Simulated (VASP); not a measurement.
# TaN (P-3m1) in VASP: single point with PBE

Aim: the single point of TaN with PBE.

All numbers are computed with VASP 6.6.1; they aren't measurements. Logs are shortened: lines on timing, memory, paths and dates and some standing lists are left out, and cuts for length are marked.

## 1. The cell of the first run

Symmetry: P-3m1, No. 164, trigonal system. Conventional cell: a = 3.031 Å, b = 3.031 Å, c = 13.550 Å, α = 90.00°, β = 90.00°, γ = 120.00°. Within 2.9 Å of Ta (site symmetry 3m) lie 6 N at 2.20 to 2.24 Å. Within 2.9 Å of Ta (site symmetry 3m) lie 6 N at 2.19 to 2.26 Å. Within 2.9 Å of Ta (site symmetry -3m) lie 6 N at 2.18 Å. N (site symmetry -3m) has 6 Ta at 2.24 Å and 8 N at 2.74 to 3.03 Å within 3.1 Å. N (site symmetry 3m) has 6 Ta at 2.20 to 2.26 Å and 1 N at 2.74 Å within 2.9 Å. Within 2.9 Å of N (site symmetry 3m) lie 6 Ta at 2.18 to 2.19 Å.

## 2. Single point, PBE

Input file INCAR:

```
SYSTEM = TaN
  PREC = Accurate
  ENCUT = 520
  EDIFF = 1E-6
  ISMEAR = 0
  SIGMA = 0.1
  LREAL = .FALSE.
  LASPH = .TRUE.
  NELM = 80
  ALGO = Normal
  ISIF = 2
  LWAVE = .FALSE.
  LCHARG = .FALSE.
  GGA = PE
  NBANDS = 51
```

Input file KPOINTS:

```
Automatic mesh
0
G
  12 12 4
  0 0 0
```

Input file POSCAR:

```
TaN
1.0
    3.0310590305      0.0000000000      0.0000000000
   -1.5155295152      2.6249741208      0.0000000000
    0.0000000000      0.0000000000     13.5499121737
Ta N
5 5
Direct
    0.0000000000      0.0000000000     -0.0033778071
    0.3333333333      0.6666666667      0.2033778071
    0.0000000000      0.0000000000      0.4079371753
    0.6666666667      0.3333333333      0.6000000000
    0.3333333333      0.6666666667      0.7920628247
    0.6666666667      0.3333333333      0.1000000000
    0.6666666667      0.3333333333      0.3020485889
    0.3333333333      0.6666666667      0.5045362818
    0.0000000000      0.0000000000      0.6954637182
    0.6666666667      0.3333333333      0.8979514111
```

Potentials or basis: VASP PAW PBE potentials, release 64 (Ta_pv, N).

Launch:

```
> cat potpaw_PBE.64/Ta_pv/POTCAR potpaw_PBE.64/N/POTCAR > POTCAR
> mpirun -np 1 vasp_std > vasp.out
```

OUTCAR:

```text
SYSTEM = TaN
   PREC = Accurate
   ENCUT = 520
   EDIFF = 1E-6
   ISMEAR = 0
   LREAL = .FALSE.
   LASPH = .TRUE.
   NELM = 80
   ISIF = 2
   GGA = PE

 ion  position               nearest neighbor table
   1  0.000  0.000  0.997-  10 2.20  10 2.20  10 2.20   6 2.24   6 2.24   6 2.24   5 3.28   5 3.28
                             5 3.28   2 3.30   2 3.30   2 3.30
   2  0.333  0.667  0.203-   7 2.20   7 2.20   7 2.20   6 2.24   6 2.24   6 2.24   3 3.28   3 3.28
                             3 3.28   1 3.30   1 3.30   1 3.30
   3  0.000  0.000  0.408-   8 2.19   8 2.19   8 2.19   7 2.26   7 2.26   7 2.26   4 3.14   4 3.14
                             4 3.14   2 3.28   2 3.28   2 3.28
   4  0.667  0.333  0.600-   9 2.18   8 2.18   8 2.18   9 2.18   9 2.18   8 2.18   3 3.14   5 3.14
                             5 3.14   3 3.14   3 3.14   5 3.14
   5  0.333  0.667  0.792-   9 2.19   9 2.19   9 2.19  10 2.26  10 2.26  10 2.26   4 3.14   4 3.14
                             4 3.14   1 3.28   1 3.28   1 3.28
   6  0.667  0.333  0.100-   1 2.24   2 2.24   2 2.24   1 2.24   1 2.24   2 2.24
   7  0.667  0.333  0.302-   2 2.20   2 2.20   2 2.20   3 2.26   3 2.26   3 2.26
   8  0.333  0.667  0.505-   4 2.18   4 2.18   4 2.18   3 2.19   3 2.19   3 2.19
   9  0.000  0.000  0.695-   4 2.18   4 2.18   4 2.18   5 2.19   5 2.19   5 2.19
  10  0.667  0.333  0.898-   1 2.20   1 2.20   1 2.20   5 2.26   5 2.26   5 2.26

  LATTYP: Found a hexagonal cell.
 ALAT       =     3.0310590305
 C/A-ratio  =     4.4703557527

  Lattice vectors:

 A1 = (   3.0310590305,   0.0000000000,   0.0000000000)
 A2 = (  -1.5155295152,   2.6249741208,   0.0000000000)
 A3 = (   0.0000000000,   0.0000000000,  13.5499121737)

Analysis of symmetry for initial positions (statically):
=====================================================================
 Subroutine PRICEL returns:
 Original cell was already a primitive cell.

 Routine SETGRP: Setting up the symmetry group for a
 hexagonal supercell.

 Subroutine GETGRP returns: Found 12 space group operations
 (whereof  6 operations were pure point group operations)
 out of a pool of 24 trial point group operations.

The static configuration has the point symmetry C_3v.
 The point group associated with its full space group is D_3d.

Analysis of symmetry for dynamics (positions and initial velocities):
=====================================================================
 Subroutine PRICEL returns:
 Original cell was already a primitive cell.

 Routine SETGRP: Setting up the symmetry group for a
 hexagonal supercell.

 Subroutine GETGRP returns: Found 12 space group operations
 (whereof  6 operations were pure point group operations)
 out of a pool of 24 trial point group operations.

The dynamic configuration has the point symmetry C_3v.
 The point group associated with its full space group is D_3d.

 Subroutine INISYM returns: Found 12 space group operations
 (whereof  6 operations are pure point group operations),
 and found     1 'primitive' translations

----------------------------------------------------------------------------------------

                                     Primitive cell

  volume of cell :     107.8092

  direct lattice vectors                    reciprocal lattice vectors
     3.031059030  0.000000000  0.000000000     0.329917692  0.190478068  0.000000000
    -1.515529515  2.624974121  0.000000000     0.000000000  0.380956137  0.000000000
     0.000000000  0.000000000 13.549912174     0.000000000  0.000000000  0.073801216

  length of vectors
     3.031059030  3.031059030 13.549912174     0.380956137  0.380956137  0.073801216

  position of ions in fractional coordinates (direct lattice)
     0.000000000  0.000000000  0.996622193
     0.333333333  0.666666667  0.203377807
     0.000000000  0.000000000  0.407937175
     0.666666667  0.333333333  0.600000000
     0.333333333  0.666666667  0.792062825
     0.666666667  0.333333333  0.100000000
     0.666666667  0.333333333  0.302048589
     0.333333333  0.666666667  0.504536282
     0.000000000  0.000000000  0.695463718
     0.666666667  0.333333333  0.897951411

  ion indices of the primitive-cell ions
   primitive index   ion index
                 1           1
                 2           2
                 3           3
                 4           4
                 5           5
                 6           6
                 7           7
                 8           8
                 9           9
                10          10

----------------------------------------------------------------------------------------

 KPOINTS: Automatic mesh

Automatic generation of k-mesh.
 Grid dimensions read from file:
 generate k-points for:   12   12    4

 Generating k-lattice:

  Cartesian coordinates                     Fractional coordinates (reciprocal lattice)
     0.027493141  0.015873172  0.000000000     0.083333333  0.000000000  0.000000000
     0.000000000  0.031746345  0.000000000     0.000000000  0.083333333  0.000000000
     0.000000000  0.000000000  0.018450304     0.000000000  0.000000000  0.250000000

  Length of vectors
     0.031746345  0.031746345  0.018450304

  Shift w.r.t. Gamma in fractional coordinates (k-lattice)
     0.000000000  0.000000000  0.000000000

 Subroutine IBZKPT returns following result:
 ===========================================

 Found     69 irreducible k-points:

 Following reciprocal coordinates:
            Coordinates               Weight
  0.000000  0.000000  0.000000      1.000000
  0.083333  0.000000  0.000000      6.000000
  0.166667  0.000000  0.000000      6.000000
  0.250000  0.000000  0.000000      6.000000
  0.333333  0.000000  0.000000      6.000000
  0.416667  0.000000  0.000000      6.000000
[... 16 lines left out ...]
  0.166667  0.000000  0.250000      6.000000
  0.000000  0.166667  0.250000      6.000000
 [... further k-points ...]
   k-points           NKPTS =     69   k-points in BZ     NKDIM =     69   number of bands    NBANDS=     51
   number of dos      NEDOS =    301   number of ions     NIONS =     10
   total plane-waves  NPLWV =  62208
   dimension x,y,z NGX =    24 NGY =   24 NGZ =  108
   dimension x,y,z NGXF=    48 NGYF=   48 NGZF=  216
   ions per type =               5   5
   NGX,Y,Z   is equivalent  to a cutoff of  13.16, 13.16, 13.25 a.u.
   NGXF,Y,Z  is equivalent  to a cutoff of  26.33, 26.33, 26.50 a.u.
 SYSTEM =  TaN
   PREC   = accura    normal or accurate (medium, high low for compatibility)
   ISTART =      0    job   : 0-new  1-cont  2-samecut
   ICHARG =      2    charge: 1-file 2-atom 10-const
   ISPIN  =      1    spin polarized calculation?
   LNONCOLLINEAR =      F non collinear calculations
   LSORBIT =      F    spin-orbit coupling
   LASPH  =      T    aspherical Exc in radial PAW
   ENCUT  =  520.0 eV  38.22 Ry    6.18 a.u.   5.64  5.64 25.19*2*pi/ulx,y,z
   NELM   =     80;   NELMIN=  2; NELMDL= -5     # of ELM steps
   EDIFF  = 0.1E-05   stopping-criterion for ELM
   LREAL  =      F    real-space projection
   EDIFFG = 0.1E-04   stopping-criterion for IOM
   NSW    =      0    number of steps for IOM
   IBRION =     -1    ionic relax: 0-MD 1-quasi-New 2-CG
   NFREE  =      0    steps in history (QN), initial steepest desc. (CG)
   ISIF   =      2    stress and relaxation
   ISYM   =      2    0-nonsym 1-usesym 2-fastsym
   POTIM  = 0.5000    time-step for ionic-motion
   TEBEG  =    0.0;   TEEND  =   0.0 temperature during run
   PSTRESS=    0.0 pullay stress
   NELECT =      80.0000    total number of electrons
   NUPDOWN=      -1.0000    fix difference up-down
   EMIN   =  10.00;   EMAX   =-10.00  energy-range for DOS
   EFERMI =   0.00;   METHOD = LEGACY
   ISMEAR =     0;   SIGMA  =   0.10  broadening in eV -4-tet -1-fermi 0-gaus
   EFERMI_NEDOS =   21; number of points for ismear=-14 and -15
   IALGO  =     38    algorithm
   IMIX   =      4    mixing-type and parameters
     AMIX     =   0.40;   BMIX     =  1.00
     AMIX_MAG =   1.60;   BMIX_MAG =  1.00
  volume/ion in A,a.u.               =      10.78        72.75
  Fermi-wavevector in a.u.,A,eV,Ry     =   1.482130  2.800819 29.888031  2.196708
  Thomas-Fermi vector in A             =   2.595954
   LORBIT       =      0    0 simple, 1 ext, 2 COOP (PROOUT), +10 PAW based schemes
   GGA     = PE    functional components
   LHFCALC =     F    Hartree Fock is set to
   AEXX    =    0.0000 exact exchange contribution
   IVDW    =     0    specifies the selected vdW correction
   LEPSILON=     F    determine dielectric tensor
   LRPA    =     F    only Hartree local field effects (RPA)
 non-spin polarized calculation
 Gauss-broadening in eV      SIGMA  =   0.10
  energy-cutoff  :      520.00
  volume of cell :      107.81
 maximum number of plane-waves:      2938
 NGX is ok and might be reduce to    24

 number of electron      79.9999999 magnetization

 Free energy of the ion-electron system (eV)
  ---------------------------------------------------
  ext. energy  EPLUGINS =         0.00000000
  ---------------------------------------------------
  free energy    TOTEN  =      -109.70076759 eV

  energy without entropy =     -109.68413225  energy(sigma->0) =     -109.69244992

 E-fermi :   9.2596     XC(G=0): -13.3589

 val. band max:        9.2396953873   @ k =   0.1667   0.0000   0.5000
 cond. band min:       9.2740283561   @ k =   0.0833   0.0833   0.5000
 fundamental gap:      0.0343329688
 Fermi energy:         9.2596193760

 k-point     1 :       0.0000    0.0000    0.0000
  band No.  band energies     occupation
      1     -27.3653      2.00000
      2     -27.1155      2.00000
      3     -26.8465      2.00000
      4     -26.8128      2.00000
      5     -26.6235      2.00000
      6     -26.6235      2.00000
[... 43 lines left out ...]
     50      10.5914      0.00000
     51      10.5995      0.00000
[... 1240 lines left out ...]
     50      11.0580      0.00000
     51      11.1642      0.00000

 [... further k-points ...]

------------------------ aborting loop because EDIFF is reached ----------------------------------------

  FORCE on cell =-STRESS in cart. coord.  units (eV):
  Direction    XX          YY          ZZ          XY          YZ          ZX
  --------------------------------------------------------------------------------------
  -------------------------------------------------------------------------------------
  Total        0.4981825      0.4981825      0.5579563      0.0000000      0.0000000      0.0000000
  in kB        7.4036028      7.4036028      8.2919156      0.0000000      0.0000000      0.0000000
  external PRESSURE =       7.6997071 kB  Pullay stress =       0.0000000 kB

 VOLUME and BASIS-vectors are now :
 -----------------------------------------------------------------------------
  energy-cutoff  :      520.00
  volume of cell :      107.81
      direct lattice vectors                 reciprocal lattice vectors
     3.031059030  0.000000000  0.000000000     0.329917692  0.190478068  0.000000000
    -1.515529515  2.624974121  0.000000000     0.000000000  0.380956137  0.000000000
     0.000000000  0.000000000 13.549912174     0.000000000  0.000000000  0.073801216

 POSITION                                       TOTAL-FORCE (eV/Angst)
 -----------------------------------------------------------------------------------
      0.00000      0.00000     13.50414        -0.000000      0.000000      0.005261
     -0.00000      1.74998      2.75575         0.000000     -0.000000     -0.005261
      0.00000      0.00000      5.52751        -0.000000      0.000000     -0.011243
      1.51553      0.87499      8.12995         0.000000     -0.000000     -0.000000
     -0.00000      1.74998     10.73238         0.000000     -0.000000      0.011243
      1.51553      0.87499      1.35499        -0.000000     -0.000000     -0.000000
      1.51553      0.87499      4.09273        -0.000000      0.000000      0.009627
     -0.00000      1.74998      6.83642        -0.000000      0.000000     -0.006916
      0.00000      0.00000      9.42347         0.000000      0.000000      0.006916
      1.51553      0.87499     12.16716         0.000000     -0.000000     -0.009627
 -----------------------------------------------------------------------------------
    total drift:                               -0.000000      0.000000      0.000006

  FREE ENERGIE OF THE ION-ELECTRON SYSTEM (eV)
  ---------------------------------------------------
  free  energy   TOTEN  =      -109.7007675877 eV

  energy  without entropy=     -109.6841322523  energy(sigma->0) =     -109.69244992
```

Run time: 15 min. Hardware: 1 thread of AMD EPYC 7R43 (Zen 3), shared host; peak memory 0.38 GiB.

Results:

```yaml
Free_energy: -109.7008 eV
Pressure: 0.8 GPa
Largest_force: 0.011 eV/Å
Band_gap_on_the_k_mesh: zero (bands 40 and 41 overlap by 1.57 eV)
```

Forces in eV/Å, atoms in the order of the input:
```
Ta   0.000  0.000  0.005
Ta   0.000  0.000 -0.005
Ta   0.000  0.000 -0.011
Ta   0.000  0.000  0.000
Ta   0.000  0.000  0.011
N    0.000  0.000  0.000
N    0.000  0.000  0.010
N    0.000  0.000 -0.007
N    0.000  0.000  0.007
N    0.000  0.000 -0.010
```

Levels at points of the mesh, in eV from the Fermi level:
```csv
k point,band 36,band 37,band 38,band 39,band 40,band 41,band 42,band 43,band 44,band 45
"(0.00, 0.00, 0.00)",-2.94,-1.65,-1.65,-0.95,-0.95,-0.26,-0.26,-0.26,-0.26,0.34
"(0.50, 0.00, 0.00)",-4.25,-2.77,-2.59,-0.28,-0.07,2.07,2.40,2.63,2.71,2.94
"(0.00, 0.00, 0.50)",-1.94,-1.87,-1.50,-1.50,-0.73,-0.73,-0.10,-0.10,0.31,0.31
"(0.50, 0.00, 0.50)",-3.97,-3.52,-1.61,-1.32,0.64,2.09,2.31,2.61,2.66,2.71
```

Caveat: spin-orbit coupling is left out, which moves the levels of the heavy elements.

The gap in the log of VASP goes by the Fermi energy; the results here count the filled bands.